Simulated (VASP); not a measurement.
Runs of VASP 6.6.1 on Ti3Si. The structure is that of space group Fm-3m (No. 225), or close to it. The cells are those of the table. 

```csv
task,level,cell,gap on the mesh (eV),pressure (GPa)
single point,PBEsol,"a = 4.393 Å, angles 60.0°, 4 atoms",none,-0.1
single point,BLYP+D3(BJ),"a = 4.318 Å, angles 60.0°, 4 atoms",none,(a)
relaxation of cell and atoms,PBEsol+D3(BJ),"relaxed from a = 4.447 Å, angles 60.0°, 4 atoms",none,-0.1
single point,PBEsol+D3(BJ),"a = 4.326 Å, angles 60.0°, 4 atoms",none,-0.2
```

Alike in all rows: potentials or basis VASP PAW PBE potentials, release 64 (Ti_sv, Si); no spin polarisation; k mesh 6 × 6 × 6; cutoff (eV) 500; smearing fermi-dirac 0.1 eV.

**Question.** Fill in the values left out.

**Answer.** (a) 0.1.

Caveats: the PAW data sets were made with another functional, which shifts forces and pressure a little; the dispersion term is far too large for a dense solid, which distorts pressure and volume (at least some runs).

A gap of «none» marks levels without a gap at the run's occupations.

Wall-clock times with 4 atoms in the input: PBEsol+D3(BJ) single point, 12 s; PBEsol single point, 34 s; BLYP+D3(BJ) single point, 64 s; PBEsol+D3(BJ) cell relaxation, 2.2 min. They ran on one MPI rank of Intel Xeon 8481C. The times give a sense of scale, and aren't a controlled comparison. The hosts were shared with other jobs.
